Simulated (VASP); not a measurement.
# BeAl3 (P-6m2) in VASP: a series of runs

The runs below take BeAl3 through single point, relaxation of cell and atoms, with PBE.

Everything below comes from runs of VASP 6.6.1. Logs are shortened: lines on timing, memory, paths and dates and some standing lists are left out, and cuts for length are marked.

**1. The cell of the first run**

It takes space group P-6m2 (No. 187, hexagonal). Conventional cell: a = 2.780 Å, b = 2.780 Å, c = 8.780 Å, α = 90.00°, β = 90.00°, γ = 120.00°. Within 3.4 Å of Be (site symmetry -6m2) lie 6 Al at 2.54 Å and 6 Be at 2.78 Å. Al (site symmetry 3m) has 3 Be at 2.54 Å and 9 Al at 2.78 to 2.90 Å within 3.4 Å. Al (site symmetry -6m2) has 12 Al at 2.78 to 2.90 Å within 3.7 Å.

The cell was generated, and may not be a known phase.

**2. Single point, PBE**

The input, INCAR:

```
SYSTEM = BeAl3
  PREC = Accurate
  ENCUT = 520
  EDIFF = 1E-6
  ISMEAR = 0
  SIGMA = 0.1
  LREAL = .False.
  LASPH = .True.
  NELM = 80
  ALGO = Normal
  ISIF = 2
  LWAVE = .False.
  LCHARG = .False.
  GGA = PE
  NBANDS = 14
```

The input, KPOINTS:

```
Automatic mesh
0
Gamma
  18 18 6
  0 0 0
```

The input, POSCAR:

```
BeAl3
1.0
    2.7804869716      0.0000000000      0.0000000000
   -1.3902434858      2.4079723523      0.0000000000
    0.0000000000      0.0000000000      8.7796617918
Be Al
1 3
Direct
    0.3333333333      0.6666666667      0.5000000000
    0.0000000000      0.0000000000      0.7242718231
    0.3333333333      0.6666666667      0.0000000000
    0.0000000000      0.0000000000      0.2757281769
```

Potentials or basis: VASP PAW PBE potentials, release 64 (Be, Al).

On the command line:

```bash
$ cat potpaw_PBE.64/Be/POTCAR potpaw_PBE.64/Al/POTCAR > POTCAR
$ mpirun -np 1 vasp_std > vasp.out
```

OUTCAR:

```text
SYSTEM = BeAl3
   PREC = Accurate
   ENCUT = 520
   EDIFF = 1E-6
   ISMEAR = 0
   LREAL = .False.
   LASPH = .True.
   NELM = 80
   ISIF = 2
   GGA = PE

 ion  position               nearest neighbor table
   1  0.333  0.667  0.500-   2 2.54   4 2.54   2 2.54   4 2.54   2 2.54   4 2.54
   2  0.000  0.000  0.724-   1 2.54   1 2.54   1 2.54   3 2.90   3 2.90   3 2.90
   3  0.333  0.667  0.000-   2 2.90   4 2.90   2 2.90   4 2.90   2 2.90   4 2.90
   4  0.000  0.000  0.276-   1 2.54   1 2.54   1 2.54   3 2.90   3 2.90   3 2.90

  LATTYP: Found a hexagonal cell.
 ALAT       =     2.7804869716
 C/A-ratio  =     3.1575986083

  Lattice vectors:

 A1 = (   2.7804869716,   0.0000000000,   0.0000000000)
 A2 = (  -1.3902434858,   2.4079723523,   0.0000000000)
 A3 = (   0.0000000000,   0.0000000000,   8.7796617918)

Analysis of symmetry for initial positions (statically):
=====================================================================
 Subroutine PRICEL returns:
 Original cell was already a primitive cell.

 Routine SETGRP: Setting up the symmetry group for a
 hexagonal supercell.

 Subroutine GETGRP returns: Found 12 space group operations
 (whereof 12 operations were pure point group operations)
 out of a pool of 24 trial point group operations.

The static configuration has the point symmetry D_3h.

Analysis of symmetry for dynamics (positions and initial velocities):
=====================================================================
 Subroutine PRICEL returns:
 Original cell was already a primitive cell.

 Routine SETGRP: Setting up the symmetry group for a
 hexagonal supercell.

 Subroutine GETGRP returns: Found 12 space group operations
 (whereof 12 operations were pure point group operations)
 out of a pool of 24 trial point group operations.

The dynamic configuration has the point symmetry D_3h.

 Subroutine INISYM returns: Found 12 space group operations
 (whereof 12 operations are pure point group operations),
 and found     1 'primitive' translations

----------------------------------------------------------------------------------------

                                     Primitive cell

  volume of cell :      58.7828

  direct lattice vectors                    reciprocal lattice vectors
     2.780486972  0.000000000  0.000000000     0.359649231  0.207643580  0.000000000
    -1.390243486  2.407972352  0.000000000     0.000000000  0.415287160  0.000000000
     0.000000000  0.000000000  8.779661792     0.000000000  0.000000000  0.113899604

  length of vectors
     2.780486972  2.780486972  8.779661792     0.415287160  0.415287160  0.113899604
[... 101 lines left out ...]
   EFERMI_NEDOS =   21; number of points for ismear=-14 and -15
   IALGO  =     38    algorithm
   IMIX   =      4    mixing-type and parameters
     AMIX     =   0.40;   BMIX     =  1.00
     AMIX_MAG =   1.60;   BMIX_MAG =  1.00
  volume/ion in A,a.u.               =      14.70        99.17
  Fermi-wavevector in a.u.,A,eV,Ry     =   0.936388  1.769516 11.929885  0.876822
  Thomas-Fermi vector in A             =   2.063392
   LORBIT       =      0    0 simple, 1 ext, 2 COOP (PROOUT), +10 PAW based schemes
   GGA     = PE    functional components
   LHFCALC =     F    Hartree Fock is set to
   AEXX    =    0.0000 exact exchange contribution
   IVDW    =     0    specifies the selected vdW correction
   LEPSILON=     F    determine dielectric tensor
   LRPA    =     F    only Hartree local field effects (RPA)
 non-spin polarized calculation
 Gauss-broadening in eV      SIGMA  =   0.10
  energy-cutoff  :      520.00
  volume of cell :       58.78
 maximum number of plane-waves:      1600
 NGX is ok and might be reduce to    24

 number of electron      11.0000000 magnetization

 Free energy of the ion-electron system (eV)
  ---------------------------------------------------
  ext. energy  EPLUGINS =         0.00000000
  ---------------------------------------------------
  free energy    TOTEN  =       -14.26685083 eV

  energy without entropy =      -14.25874757  energy(sigma->0) =      -14.26279920

 E-fermi :   7.6316     XC(G=0): -10.1782

 val. band max:        7.6277358928   @ k =   0.3333   0.0000   0.5000
 cond. band min:       7.6368220847   @ k =   0.3333   0.3333   0.1667
 fundamental gap:      0.0090861919
 Fermi energy:         7.6316194246

 k-point     1 :       0.0000    0.0000    0.0000
  band No.  band energies     occupation
      1      -3.4747      2.00000
      2      -1.9554      2.00000
      3      -1.2057      2.00000
      4       3.4127      2.00000
      5       4.4564      2.00000
      6      12.0629      0.00000
      7      13.2970      0.00000
      8      16.9699      0.00000
      9      16.9699      0.00000
     10      19.7358      0.00000
     11      19.7358      0.00000
     12      20.3485      0.00000
     13      20.3504      0.00000
     14      20.5173      0.00000
[... 377 lines left out ...]
      1       1.5952      2.00000
      2       3.0806      2.00000
      3       3.5187      2.00000
      4       4.2068      2.00000
      5       5.9785      2.00000
      6       6.3269      2.00000
      7       8.2326      0.00000
      8       9.0885      0.00000
      9      10.5755      0.00000
     10      11.1558      0.00000
     11      12.2808      0.00000
     12      12.6486      0.00000
     13      12.7036      0.00000
     14      16.7460      0.00000

 [... further k-points ...]

------------------------ aborting loop because EDIFF is reached ----------------------------------------

  FORCE on cell =-STRESS in cart. coord.  units (eV):
  Direction    XX          YY          ZZ          XY          YZ          ZX
  --------------------------------------------------------------------------------------
  -------------------------------------------------------------------------------------
  Total       -0.0155795     -0.0155795      0.0177562      0.0000000      0.0000000     -0.0000000
  in kB       -0.4246339     -0.4246339      0.4839624      0.0000000      0.0000000     -0.0000000
  external PRESSURE =      -0.1217685 kB  Pullay stress =       0.0000000 kB

 VOLUME and BASIS-vectors are now :
 -----------------------------------------------------------------------------
  energy-cutoff  :      520.00
  volume of cell :       58.78
      direct lattice vectors                 reciprocal lattice vectors
     2.780486972  0.000000000  0.000000000     0.359649231  0.207643580  0.000000000
    -1.390243486  2.407972352  0.000000000     0.000000000  0.415287160  0.000000000
     0.000000000  0.000000000  8.779661792     0.000000000  0.000000000  0.113899604

 POSITION                                       TOTAL-FORCE (eV/Angst)
 -----------------------------------------------------------------------------------
     -0.00000      1.60531      4.38983         0.000000      0.000000      0.000000
      0.00000      0.00000      6.35886         0.000000     -0.000000      0.002496
     -0.00000      1.60531      0.00000        -0.000000      0.000000      0.000000
      0.00000      0.00000      2.42080         0.000000     -0.000000     -0.002496
 -----------------------------------------------------------------------------------
    total drift:                               -0.000000      0.000000      0.000000

  FREE ENERGIE OF THE ION-ELECTRON SYSTEM (eV)
  ---------------------------------------------------
  free  energy   TOTEN  =       -14.2668508329 eV

  energy  without entropy=      -14.2587475690  energy(sigma->0) =      -14.26279920
```

OSZICAR:

```text
N       E                     dE             d eps       ncg     rms          rms(c)
DAV:   1     0.397960262665E+01    0.39796E+01   -0.37509E+03  4144   0.595E+02
DAV:   2    -0.137669217857E+02   -0.17747E+02   -0.16577E+02  5430   0.860E+01
DAV:   3    -0.143784354327E+02   -0.61151E+00   -0.60505E+00  5646   0.135E+01
DAV:   4    -0.143846575905E+02   -0.62222E-02   -0.62196E-02  5000   0.167E+00
DAV:   5    -0.143847949055E+02   -0.13732E-03   -0.13731E-03  5620   0.264E-01    0.255E+00
DAV:   6    -0.143047514316E+02    0.80043E-01   -0.14717E-01  4914   0.159E+00    0.150E+00
DAV:   7    -0.142762840733E+02    0.28467E-01   -0.40805E-02  4786   0.955E-01    0.659E-01
DAV:   8    -0.142671598405E+02    0.91242E-02   -0.96107E-03  5342   0.491E-01    0.178E-01
DAV:   9    -0.142669451319E+02    0.21471E-03   -0.61287E-04  5122   0.130E-01    0.105E-01
DAV:  10    -0.142668548250E+02    0.90307E-04   -0.66417E-05  5430   0.431E-02    0.265E-02
DAV:  11    -0.142668513604E+02    0.34646E-05   -0.61012E-06  5326   0.111E-02    0.108E-02
DAV:  12    -0.142668508329E+02    0.52748E-06   -0.76602E-07  3332   0.419E-03
   1 F= -.14266851E+02 E0= -.14262799E+02  d E =-.810326E-02
```

Wall time 1.8 min (1 thread of Oxide Virtual Turin-like, shared host); peak memory 0.22 GiB.

Results:

- Free energy: -14.2669 eV
- Pressure: 0.0 GPa
- Band gap on the k mesh: zero (an odd number of electrons rules out a gap without spin polarisation)

Forces in eV/Å, atoms in the order of the input:
```
Be   0.000  0.000  0.000
Al   0.000  0.000  0.002
Al   0.000  0.000  0.000
Al   0.000  0.000 -0.002
```

Stress tensor (GPa, compression positive):
```
-0.04  0.00  0.00
 0.00 -0.04  0.00
 0.00  0.00  0.05
```

Levels at points of the mesh, in eV from the Fermi level:
```csv
k point,band 1,band 2,band 3,band 4,band 5,band 6,band 7,band 8,band 9,band 10
"(0.00, 0.00, 0.00)",-11.11,-9.59,-8.84,-4.22,-3.18,4.43,5.67,9.34,9.34,12.10
"(0.50, 0.00, 0.00)",-5.07,-4.95,-3.96,-3.58,-2.80,-2.37,1.09,2.08,2.51,3.16
"(0.00, 0.00, 0.50)",-10.84,-10.41,-7.43,-6.34,-0.32,0.91,9.35,9.35,9.44,11.44
"(0.50, 0.00, 0.50)",-4.73,-4.63,-4.61,-4.42,-1.53,-0.90,-0.88,-0.15,5.06,5.50
```

**3. Relaxation of cell and atoms, PBE**

This run uses another cell than the first one, of 14.83 Å³/atom.

The input, INCAR:

```
SYSTEM = BeAl3
ALGO = Fast ; EDIFF = 1E-6
EDIFFG = -0.01 ; ENCUT = 600
GGA = PE ; IBRION = 2
ISIF = 3 ; ISMEAR = 0
LASPH = .True. ; LCHARG = .False.
LREAL = .False. ; LWAVE = .False.
NELM = 60 ; NSW = 100
PREC = Accurate ; SIGMA = 0.1
```

The input, KPOINTS:

```
k-points
0
Gamma
  18 18 6
  0 0 0
```

The input, POSCAR:

```
BeAl3
1.0
    2.8472565643      0.0000000000      0.0000000000
   -1.4236282821      2.4657965157      0.0000000000
    0.0000000000      0.0000000000      8.4490392080
Be Al
1 3
Direct
    0.3333333333      0.6666666667      0.5000000000
    0.0000000000      0.0000000000      0.7246874680
    0.3333333333      0.6666666667      0.0000000000
    0.0000000000      0.0000000000      0.2753125320
```

Potentials or basis: VASP PAW PBE potentials, release 64 (Be, Al).

On the command line:

```bash
$ cat potpaw_PBE.64/Be/POTCAR potpaw_PBE.64/Al/POTCAR > POTCAR
$ mpirun -np 1 vasp_std > vasp.out
```

Run time: 6.6 min. Hardware: 1 thread of Oxide Virtual Turin-like, shared host; peak memory 0.23 GiB.

It converged, with:

```
Free energy                           : -14.2671 eV
Relaxed volume                        : 14.69 Å³/atom
Relaxed cell                          : a = 2.779 Å, b = 2.779 Å, c = 8.788 Å, α = 90.00°, β = 90.00°, γ = 120.00°
Space group after relaxing (to 0.1 Å) : P-6m2 (No. 187)
Energy gained by relaxing             : 9.4 meV/atom
Ionic steps                           : 7
Pressure after relaxing               : 0.0 GPa
Largest force after relaxing          : 0.003 eV/Å
Band gap on the k mesh                : zero (an odd number of electrons rules out a gap without spin polarisation)
```

Forces on the atoms (eV/Å):
```
Be   0.000  0.000  0.000
Al   0.000  0.000 -0.003
Al   0.000  0.000  0.000
Al   0.000  0.000  0.003
```

Step by step:
```csv
step,energy change (eV),largest force (eV/Å),pressure (GPa),volume (Å³)
1,0.0000,0.0187,-0.44,59.32
2,-0.0209,0.0080,-0.15,58.96
3,-0.0322,0.0035,0.27,58.59
4,-0.0314,0.0076,1.48,57.82
5,-0.0362,0.0062,0.81,58.21
6,-0.0374,0.0072,-0.32,59.00
7,-0.0377,0.0032,0.01,58.76
```

Final structure:
```
Be Al
1.0
     2.77866    0.00000    0.00000
    -1.38933    2.40639    0.00000
     0.00000    0.00000    8.78839
Be Al
1 3
Direct
  0.33333 0.66667 0.50000
  0.00000 0.00000 0.72439
  0.33333 0.66667 0.00000
  0.00000 0.00000 0.27561
```

Levels at points of the mesh, in eV from the Fermi level:
| k point | band 3 | band 4 | band 5 | band 6 | band 7 | band 8 |
| --- | --- | --- | --- | --- | --- | --- |
| (0.00, 0.00, 0.00) | -8.84 | -4.23 | -3.19 | 4.40 | 5.63 | 9.36 |
| (0.50, 0.00, 0.00) | -3.95 | -3.57 | -2.80 | -2.36 | 1.09 | 2.06 |
| (0.00, 0.00, 0.50) | -7.44 | -6.34 | -0.34 | 0.88 | 9.38 | 9.38 |
| (0.50, 0.00, 0.50) | -4.61 | -4.41 | -1.53 | -0.90 | -0.89 | -0.15 |

Caveat: the highest band is partly filled, so the run has too few bands.
